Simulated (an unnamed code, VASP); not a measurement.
# BaY2 in VASP and in the unnamed code

```xyz
3
Lattice="6.1149 0.0000 0.0000 -3.0575 5.2957 0.0000 0.0000 0.0000 3.5805" Properties=species:S:1:pos:R:3 pbc="T T T"
Ba    0.0000    0.0000    0.0000
Y     3.0575    1.7652    2.5020
Y     0.0000    3.5304    1.0784
```

Alike in both runs: functional PBE; k mesh 12 × 12 × 12; occupations gaussian, width 0.1 eV; no spin polarisation.

The unnamed code relaxed the structure, and its values are those at the end. VASP's run is a single point on that final structure, the one shown.

```csv
,VASP,unnamed code
version,VASP 6.6.1,unnamed code
potentials or method,"VASP PAW PBE potentials, release 64 (Ba_sv, Y_sv)","scalar-relativistic, plane waves, PAW"
plane-wave cutoff (eV),520,420
valence electrons in the cell,32,32
```

VASP gave:

- gap on the k mesh at the Fermi level (eV): none
- pressure (GPa): 0.2

**Question.** Estimate the unnamed code's values.

**Answer.** gap on the k mesh at the Fermi level (eV): none; pressure (GPa): 0.0.

A gap of «none» marks a metal or a gap that the smearing closes. The functional is the same, so the differences come from potentials, cutoffs and numerics.

Neither program's run includes spin-orbit coupling.

Run times:

- unnamed code: 6.8 min of wall time on 1 thread of an Arm Neoverse N1, started by `dft run input.yaml --threads 1 --pin off --max-ram 2560MiB --backend cpu --events-out ev --progress --plain --runs-dir out`.

Each time is that of a single run on a shared host, so it is rough. The unnamed code's time covers its whole relaxation, of 6 steps. The unnamed code was a development build.
